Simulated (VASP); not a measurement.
# Na2C2S (I4/mmm) in VASP: single point with PBE

Aim: the single point of Na2C2S with PBE.

Program: VASP 6.6.1. These are calculated values, not measurements. Logs are shortened: lines on timing, memory, paths and dates and some standing lists are left out, and cuts for length are marked.

## Step 1: The cell of the first run

It takes space group I4/mmm (No. 139, tetragonal). Conventional cell: a = 5.688 Å, b = 5.688 Å, c = 5.690 Å, α = 90.00°, β = 90.00°, γ = 90.00°. Within 3.7 Å of Na (site symmetry -4m2) lie 2 Na at 2.84 Å and 8 C at 2.96 to 3.48 Å and 4 S at 3.18 Å. S (site symmetry 4/mmm) has 2 C at 2.26 Å within 3.0 Å. Within 1.6 Å of C (site symmetry 4mm) lie 1 C at 1.17 Å.

## Step 2: Single point, PBE

Input file INCAR:

```
SYSTEM = Na2C2S
  ALGO = Normal
  EDIFF = 1E-6
  ENCUT = 600
  GGA = PE
  GGA_COMPAT = .FALSE.
  ISIF = 2
  ISMEAR = -1
  LASPH = .TRUE.
  LCHARG = .FALSE.
  LREAL = .FALSE.
  LWAVE = .FALSE.
  NBANDS = 22
  NELM = 120
  PREC = Accurate
  SIGMA = 0.1
```

Input file KPOINTS:

```
k-points
0
G
  6 6 6
  0 0 0
```

Input file POSCAR:

```
Na2C2S
1.0
   -2.8441840000      2.8441840000      2.8448130000
    2.8441840000     -2.8441840000      2.8448130000
    2.8441840000      2.8441840000     -2.8448130000
Na S C
2 1 2
Direct
    0.7500000000      0.2500000000      0.5000000000
    0.2500000000      0.7500000000      0.5000000000
    0.5000000000      0.5000000000      0.0000000000
    0.8972400000      0.8972400000      0.0000000000
    0.1027600000      0.1027600000      0.0000000000
```

Potentials or basis: VASP PAW PBE potentials, release 64 (Na_pv, S, C).

Run with:

```
cat potpaw_PBE.64/Na_pv/POTCAR potpaw_PBE.64/S/POTCAR potpaw_PBE.64/C/POTCAR > POTCAR
mpirun -np 1 vasp_std > vasp.out
```

OUTCAR:

```text
SYSTEM = Na2C2S
   EDIFF = 1E-6
   ENCUT = 600
   GGA = PE
   ISIF = 2
   ISMEAR = -1
   LASPH = .TRUE.
   LREAL = .FALSE.
   NELM = 120
   PREC = Accurate

 ion  position               nearest neighbor table
   1  0.750  0.250  0.500-
   2  0.250  0.750  0.500-
   3  0.500  0.500  0.000-   4 2.26   5 2.26
   4  0.897  0.897  0.000-   5 1.17   3 2.26
   5  0.103  0.103  0.000-   4 1.17   3 2.26

  LATTYP: Found a body centered tetragonal cell.
 ALAT       =     5.6883680000
 C/A-ratio  =     1.0002211531

  Lattice vectors:

 A1 = (  -2.8441840000,   2.8441840000,   2.8448130000)
 A2 = (   2.8441840000,  -2.8441840000,   2.8448130000)
 A3 = (   2.8441840000,   2.8441840000,  -2.8448130000)

Analysis of symmetry for initial positions (statically):
=====================================================================
 Subroutine PRICEL returns:
 Original cell was already a primitive cell.

 Routine SETGRP: Setting up the symmetry group for a
 body centered tetragonal supercell.

 Subroutine GETGRP returns: Found 16 space group operations
 (whereof 16 operations were pure point group operations)
 out of a pool of 16 trial point group operations.

The static configuration has the point symmetry D_4h.

Analysis of symmetry for dynamics (positions and initial velocities):
=====================================================================
 Subroutine PRICEL returns:
 Original cell was already a primitive cell.

 Routine SETGRP: Setting up the symmetry group for a
 body centered tetragonal supercell.

 Subroutine GETGRP returns: Found 16 space group operations
 (whereof 16 operations were pure point group operations)
 out of a pool of 16 trial point group operations.

The dynamic configuration has the point symmetry D_4h.

 Subroutine INISYM returns: Found 16 space group operations
 (whereof 16 operations are pure point group operations),
 and found     1 'primitive' translations

----------------------------------------------------------------------------------------

                                     Primitive cell

  volume of cell :      92.0511

  direct lattice vectors                    reciprocal lattice vectors
    -2.844184000  2.844184000  2.844813000     0.000000000  0.175797346  0.175758477
     2.844184000 -2.844184000  2.844813000     0.175797346  0.000000000  0.175758477
     2.844184000  2.844184000 -2.844813000     0.175797346  0.175797346  0.000000000

  length of vectors
     4.926634374  4.926634374  4.926634374     0.248587508  0.248587508  0.248614992

  position of ions in fractional coordinates (direct lattice)
     0.750000000  0.250000000  0.500000000
     0.250000000  0.750000000  0.500000000
     0.500000000  0.500000000  0.000000000
     0.897240000  0.897240000  0.000000000
     0.102760000  0.102760000  0.000000000

  ion indices of the primitive-cell ions
   primitive index   ion index
                 1           1
                 2           2
                 3           3
                 4           4
                 5           5

----------------------------------------------------------------------------------------

 KPOINTS: k-points

Automatic generation of k-mesh.
 Grid dimensions read from file:
 generate k-points for:    6    6    6

 Generating k-lattice:

  Cartesian coordinates                     Fractional coordinates (reciprocal lattice)
     0.000000000  0.029299558  0.029293079     0.166666667  0.000000000  0.000000000
     0.029299558  0.000000000  0.029293079     0.000000000  0.166666667  0.000000000
     0.029299558  0.029299558  0.000000000     0.000000000  0.000000000  0.166666667

  Length of vectors
     0.041431251  0.041431251  0.041435832

  Shift w.r.t. Gamma in fractional coordinates (k-lattice)
     0.000000000  0.000000000  0.000000000

 Subroutine IBZKPT returns following result:
 ===========================================

 Found     30 irreducible k-points:

 Following reciprocal coordinates:
            Coordinates               Weight
  0.000000  0.000000  0.000000      1.000000
  0.166667 -0.000000  0.000000      8.000000
  0.333333 -0.000000  0.000000      8.000000
  0.500000  0.000000  0.000000      4.000000
  0.166667  0.166667  0.000000      8.000000
  0.333333  0.166667  0.000000     16.000000
[... 16 lines left out ...]
 -0.333333 -0.333333  0.166667      8.000000
 -0.166667 -0.333333  0.166667      8.000000
 [... further k-points ...]
   k-points           NKPTS =     30   k-points in BZ     NKDIM =     30   number of bands    NBANDS=     22
   number of dos      NEDOS =    301   number of ions     NIONS =      5
   total plane-waves  NPLWV =  64000
   dimension x,y,z NGX =    40 NGY =   40 NGZ =   40
   dimension x,y,z NGXF=    80 NGYF=   80 NGZF=   80
   ions per type =               2   1   2
   NGX,Y,Z   is equivalent  to a cutoff of  13.50, 13.50, 13.50 a.u.
   NGXF,Y,Z  is equivalent  to a cutoff of  27.00, 27.00, 27.00 a.u.
 SYSTEM =  Na2C2S
   PREC   = accura    normal or accurate (medium, high low for compatibility)
   ISTART =      0    job   : 0-new  1-cont  2-samecut
   ICHARG =      2    charge: 1-file 2-atom 10-const
   ISPIN  =      1    spin polarized calculation?
   LNONCOLLINEAR =      F non collinear calculations
   LSORBIT =      F    spin-orbit coupling
   LASPH  =      T    aspherical Exc in radial PAW
   ENCUT  =  600.0 eV  44.10 Ry    6.64 a.u.   9.84  9.84  9.84*2*pi/ulx,y,z
   NELM   =    120;   NELMIN=  2; NELMDL= -5     # of ELM steps
   EDIFF  = 0.1E-05   stopping-criterion for ELM
   LREAL  =      F    real-space projection
   EDIFFG = 0.1E-04   stopping-criterion for IOM
   NSW    =      0    number of steps for IOM
   IBRION =     -1    ionic relax: 0-MD 1-quasi-New 2-CG
   NFREE  =      0    steps in history (QN), initial steepest desc. (CG)
   ISIF   =      2    stress and relaxation
   ISYM   =      2    0-nonsym 1-usesym 2-fastsym
   POTIM  = 0.5000    time-step for ionic-motion
   TEBEG  =    0.0;   TEEND  =   0.0 temperature during run
   PSTRESS=    0.0 pullay stress
   NELECT =      28.0000    total number of electrons
   NUPDOWN=      -1.0000    fix difference up-down
   EMIN   =  10.00;   EMAX   =-10.00  energy-range for DOS
   EFERMI =   0.00;   METHOD = LEGACY
   ISMEAR =    -1;   SIGMA  =   0.10  broadening in eV -4-tet -1-fermi 0-gaus
   EFERMI_NEDOS =   21; number of points for ismear=-14 and -15
   IALGO  =     38    algorithm
   IMIX   =      4    mixing-type and parameters
     AMIX     =   0.40;   BMIX     =  1.00
     AMIX_MAG =   1.60;   BMIX_MAG =  1.00
  volume/ion in A,a.u.               =      18.41       124.24
  Fermi-wavevector in a.u.,A,eV,Ry     =   1.100993  2.080575 16.492780  1.212185
  Thomas-Fermi vector in A             =   2.237413
   LORBIT       =      0    0 simple, 1 ext, 2 COOP (PROOUT), +10 PAW based schemes
   GGA     = PE    functional components
   LHFCALC =     F    Hartree Fock is set to
   AEXX    =    0.0000 exact exchange contribution
   IVDW    =     0    specifies the selected vdW correction
   LEPSILON=     F    determine dielectric tensor
   LRPA    =     F    only Hartree local field effects (RPA)
 non-spin polarized calculation
  energy-cutoff  :      600.00
  volume of cell :       92.05
 maximum number of plane-waves:      3132
   NGX = 19   NGY = 19   NGZ = 19

 number of electron      28.0000009 magnetization

 Free energy of the ion-electron system (eV)
  ---------------------------------------------------
  ext. energy  EPLUGINS =         0.00000000
  ---------------------------------------------------
  free energy    TOTEN  =       -23.20579141 eV

  energy without entropy =      -23.20579038  energy(sigma->0) =      -23.20579089

 E-fermi :   2.3890     XC(G=0):  -8.3550

 val. band max:        1.0388646432   @ k =  -0.3333   0.3333   0.3333
 cond. band min:       3.4871261787   @ k =   0.0000   0.0000   0.0000
 fundamental gap:      2.4482615355
 Fermi energy:         2.3889808083

 k-point     1 :       0.0000    0.0000    0.0000
  band No.  band energies     occupation
      1     -22.8499      2.00000
      2     -22.6326      2.00000
      3     -22.6185      2.00000
      4     -22.6185      2.00000
      5     -22.5982      2.00000
      6     -22.5982      2.00000
[... 14 lines left out ...]
     21      10.8290      0.00000
     22      12.2444      0.00000

 k-point     2 :       0.1667   -0.0000    0.0000
  band No.  band energies     occupation
      1     -22.8357      2.00000
      2     -22.6475      2.00000
      3     -22.6174      2.00000
      4     -22.6173      2.00000
      5     -22.5998      2.00000
      6     -22.5997      2.00000
[... 14 lines left out ...]
     21      11.0949      0.00000
     22      11.6765      0.00000

 k-point     3 :       0.3333   -0.0000    0.0000
  band No.  band energies     occupation
      1     -22.7967      2.00000
      2     -22.6880      2.00000
      3     -22.6142      2.00000
      4     -22.6138      2.00000
      5     -22.6039      2.00000
      6     -22.6037      2.00000
[... 14 lines left out ...]
     21       9.7406      0.00000
     22      10.3406      0.00000
[... 476 lines left out ...]
 k-point    23 :      -0.3333   -0.3333    0.1667
  band No.  band energies     occupation
      1     -22.7983      2.00000
      2     -22.6872      2.00000
      3     -22.6202      2.00000
      4     -22.6174      2.00000
      5     -22.6006      2.00000
      6     -22.5983      2.00000
[... 14 lines left out ...]
     21       9.8185      0.00000
     22       9.9216      0.00000

 k-point    24 :      -0.1667   -0.3333    0.1667
  band No.  band energies     occupation
      1     -22.7436      2.00000
      2     -22.7419      2.00000
      3     -22.6121      2.00000
      4     -22.6120      2.00000
      5     -22.6058      2.00000
      6     -22.6057      2.00000
[... 14 lines left out ...]
     21       9.9358      0.00000
     22      10.2223      0.00000

 [... further k-points ...]

------------------------ aborting loop because EDIFF is reached ----------------------------------------

  FORCE on cell =-STRESS in cart. coord.  units (eV):
  Direction    XX          YY          ZZ          XY          YZ          ZX
  --------------------------------------------------------------------------------------
  -------------------------------------------------------------------------------------
  Total       -3.5812909     -3.5812909      9.3727737      0.0000000      0.0000000      0.0000000
  in kB      -62.3334397    -62.3334397    163.1359286      0.0000000      0.0000000      0.0000000
  external PRESSURE =      12.8230164 kB  Pullay stress =       0.0000000 kB

 VOLUME and BASIS-vectors are now :
 -----------------------------------------------------------------------------
  energy-cutoff  :      600.00
  volume of cell :       92.05
      direct lattice vectors                 reciprocal lattice vectors
    -2.844184000  2.844184000  2.844813000     0.000000000  0.175797346  0.175758477
     2.844184000 -2.844184000  2.844813000     0.175797346  0.000000000  0.175758477
     2.844184000  2.844184000 -2.844813000     0.175797346  0.175797346  0.000000000

 POSITION                                       TOTAL-FORCE (eV/Angst)
 -----------------------------------------------------------------------------------
      0.00000      2.84418      1.42241        -0.000000     -0.000000      0.000000
      2.84418      0.00000      1.42241        -0.000000     -0.000000      0.000000
      0.00000      0.00000      2.84481        -0.000000     -0.000000      0.000000
      0.00000      0.00000      5.10496         0.000000      0.000000     -9.468815
      0.00000      0.00000      0.58467         0.000000      0.000000      9.468815
 -----------------------------------------------------------------------------------
    total drift:                               -0.000000     -0.000000      0.000000

  FREE ENERGIE OF THE ION-ELECTRON SYSTEM (eV)
  ---------------------------------------------------
  free  energy   TOTEN  =       -23.2057914052 eV

  energy  without entropy=      -23.2057903803  energy(sigma->0) =      -23.20579089
```

Run time: 80 s. Hardware: 1 thread of Intel Xeon (Emerald Rapids), shared host; peak memory 0.26 GiB.

Results:

```yaml
Free_energy: -23.2058 eV
Pressure: 1.3 GPa
Largest_force: 9.469 eV/Å
Band_gap_on_the_k_mesh: 2.45 eV (least direct gap 2.79 eV)
```

Forces in eV/Å, atoms in the order of the input:
```
Na   0.000  0.000  0.000
Na   0.000  0.000  0.000
S    0.000  0.000  0.000
C    0.000  0.000 -9.469
C    0.000  0.000  9.469
```

Caveat: the stress differs along the axes, from -6 to 16 GPa; forces of over 1 eV/Å act on the atoms, so gaps and moduli don't describe the material at rest. A k mesh can miss the band edges.
